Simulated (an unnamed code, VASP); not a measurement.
## In2AsN in VASP and in the unnamed code

File POSCAR:

```
In2AsN
1.0
    3.8857293516      0.0000000000      0.0000000000
   -1.9428646758      3.3651403307      0.0000000000
    0.0000000000      0.0000000000      6.5723245600
N As In
1 1 2
Direct
    0.6666666667      0.3333333333      0.0019160996
    0.3333333333      0.6666666667      0.4898705545
    0.6666666667      0.3333333333      0.6723088923
    0.3333333333      0.6666666667      0.0859044537
```

Contents of INCAR.step1:

```
SYSTEM = In2AsN
  PREC = Accurate
  ENCUT = 520
  ISMEAR = -1
  SIGMA = 0.02
  LREAL = .False.
  LASPH = .True.
  NELM = 100
  NBANDS = 26
  GGA = PE
  ALGO = Normal
  EDIFF = 1E-4
  LWAVE = .True.
  LCHARG = .False.
```

The input INCAR.step2:

```
SYSTEM = In2AsN
  PREC = Accurate
  ENCUT = 520
  EDIFF = 1E-7
  ISMEAR = -1
  SIGMA = 0.02
  LREAL = .False.
  LASPH = .True.
  NELM = 100
  ALGO = Normal
  ISIF = 2
  LWAVE = .False.
  LCHARG = .False.
  METAGGA = R2SCAN
  LMIXTAU = .True.
  NBANDS = 26
  ISTART = 1
```

Contents of KPOINTS:

```
Automatic mesh
0
Gamma
  6 6 4
  0 0 0
```

Input for the unnamed code:

```yaml
crystal:
  lattice:
    - [3.8857293516, 0.0, 0.0]
    - [-1.9428646758, 3.3651403307, 0.0]
    - [0.0, 0.0, 6.57232456]
  atoms:
    - { symbol: "N", position: [0.6666666667, 0.3333333333, 0.0019160996] }
    - { symbol: As, position: [0.3333333333, 0.6666666667, 0.4898705545] }
    - { symbol: In, position: [0.6666666667, 0.3333333333, 0.6723088923] }
    - { symbol: In, position: [0.3333333333, 0.6666666667, 0.0859044537] }
kpoints:
  mp_grid: { grid: [6, 6, 4] }
hamiltonian:
  xc: r2scan
scf:
  occupations: { method: fermi_dirac, width: 0.02 }
  n_extra_bands: 5
output:
  forces: true
  stress: true
  eigenvalues: true
```

Alike in both runs: task single point; functional r2SCAN; k mesh 6 × 6 × 4; occupations fermi-dirac, width 0.02 eV; no spin polarisation.

|  | VASP | unnamed code |
| --- | --- | --- |
| version | VASP 6.6.1 | unnamed code |
| potentials or method | VASP PAW PBE potentials, release 64 (N, As, In_d) | plane waves |
| plane-wave cutoff (eV) | 520 | 500 |
| valence electrons in the cell | 36 | 46 |

```csv
,VASP,unnamed code,unnamed code less VASP
pressure (GPa),0.1,0.0,-0.15
rms of the force components (eV/Å),0.012,0.004,-0.0085
```

VASP's potentials were made for PBE, not for r2SCAN. Atom by atom the forces differ by 0.013 eV/Å (rms over components). With one functional, cell and mesh, what is left measures potentials, basis and numerics. VASP's potentials hold 36 valence electrons a cell and the unnamed code's 46, so a difference there can come from the potentials and not from the codes.

Run times:

|  | VASP | unnamed code |
| --- | --- | --- |
| wall time | not given | 3.4 s |
| run on | 1 core | 4 threads |
| processor | Intel Xeon 6975P-C (Granite Rapids) | not recorded |
| launch command | `mpirun -np 1 vasp_std > vasp.out` | `dft run input.yaml --threads 4 --pin off --max-ram 3686MiB --backend cpu --events-out ev --progress --plain --runs-dir out` |

Each time is that of a single run on a host shared with other jobs, which can slow it. A time includes anything else that the run computed. The unnamed code was a development build. These times show the scale of the cost.
